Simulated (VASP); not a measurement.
A run of VASP 6.6.1:

The input INCAR:

```
SYSTEM = MoS2
GGA      = PE             ! functional
LDIPOL   = .True.       
IDIPOL   = 3            
DIPOL    = 0.5 0.5 0.500
ISMEAR   = 0              ! smearing method
SIGMA    = 0.03           ! smearing width, eV
LWAVE    = .False.        ! write WAVECAR
LCHARG   = .False.        ! write CHGCAR
NBANDS   = 26             ! bands
PREC     = Accurate       ! precision mode
LASPH    = .True.         ! aspherical terms in the spheres
LREAL    = .False.        ! projectors in reciprocal space
ALGO     = Normal         ! electronic algorithm
EDIFF    = 1E-6           ! SCF threshold, eV
NELM     = 120            ! most SCF steps
GGA_COMPAT= .False.      
ENCUT    = 300            ! plane-wave cutoff, eV
EFERMI   = MIDGAP       
LMAXMIX  = 4              ! l up to which the mixer works
NELMDL   = -8
```

File KPOINTS:

```
Automatic mesh
0
Gamma
  7 7 1
  0 0 0
```

KPOINTS_OPT

```
path GMKGALHA,LM,KH
12
line-mode
reciprocal
 0.0000000000  0.0000000000  0.0000000000  G
 0.5000000000  0.0000000000  0.0000000000  M

 0.5000000000  0.0000000000  0.0000000000  M
 0.3333333333 -0.3333333333  0.0000000000  K

 0.3333333333 -0.3333333333  0.0000000000  K
 0.0000000000  0.0000000000  0.0000000000  G

 0.0000000000  0.0000000000  0.0000000000  G
 0.0000000000  0.0000000000 -0.5000000000  A

 0.0000000000  0.0000000000 -0.5000000000  A
 0.5000000000  0.0000000000 -0.5000000000  L

 0.5000000000  0.0000000000 -0.5000000000  L
 0.3333333333 -0.3333333333 -0.5000000000  H

 0.3333333333 -0.3333333333 -0.5000000000  H
 0.0000000000  0.0000000000 -0.5000000000  A

 0.5000000000  0.0000000000 -0.5000000000  L
 0.5000000000  0.0000000000  0.0000000000  M

 0.3333333333 -0.3333333333  0.0000000000  K
 0.3333333333 -0.3333333333 -0.5000000000  H
```

The input POSCAR:

```
MoS2
1.0
    3.1599999999      0.0000000000      0.0000000000
    1.5800000000      2.7366402759      0.0000000000
    0.0000000000      0.0000000000     19.0811500000
S Mo
2 1
Direct
    0.0000000000      0.0000000000      0.4192619418
    0.0000000000      0.0000000000      0.5807380582
    0.6666666667      0.6666666667      0.5001611538
```

Potentials or basis: VASP PAW PBE potentials, release 64 (S, Mo_sv).

The run is started by

```sh
$ cat potpaw_PBE.64/S/POTCAR potpaw_PBE.64/Mo_sv/POTCAR > POTCAR
$ mpirun -np 1 vasp_std > vasp.out
```

Hardware: 1 thread of Intel(R) Xeon(R) Platinum 8259CL CPU @ 2.50GHz (Skylake/Cascade Lake), with other jobs on the host.

Q: How long does it take, and how much memory?

A: It took 110 s on 1 thread of Intel(R) Xeon(R) Platinum 8259CL CPU @ 2.50GHz (Skylake/Cascade Lake), on a shared host, peak memory 0.19 GiB. Counts: k points 8.
